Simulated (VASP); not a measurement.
In3Se, 4 atoms in the cell. The typed cell holds 4 atoms: a = 4.794 Å, b = 4.803 Å, c = 4.774 Å, α = 90.40°, β = 89.91°, γ = 90.02°.  This cell differs from its parent crystal: atoms moved at random and the cell strained at random.

- Program: VASP 6.6.1
- Task: single point
- Functional: PBE
- Potentials or basis: VASP PAW PBE potentials, release 64 (In_d, Se)
- Cutoff: 520 eV
- k mesh: 6 × 6 × 6
- Occupations: gaussian, width 0.1 eV
- Spin: no spin polarisation
- Dipole correction: no
- Further INCAR settings: ALGO = Normal; EDIFF = 1e-07; NBANDS = 30

Potentials or basis: VASP PAW PBE potentials, release 64 (In_d, Se).

The run is started by

```console
$ cat potpaw_PBE.64/In_d/POTCAR potpaw_PBE.64/Se/POTCAR > POTCAR
$ mpirun -np 1 vasp_std > vasp.out
```

Hardware: 1 thread of Intel(R) Xeon(R) 6975P-C (Granite Rapids) (shared host).

Q: Estimate the wall time of this run.

A: It took 2.1 min on 1 thread of Intel(R) Xeon(R) 6975P-C (Granite Rapids) (shared host), peak memory 0.42 GiB. Counts: scf iterations 15, k points 112.
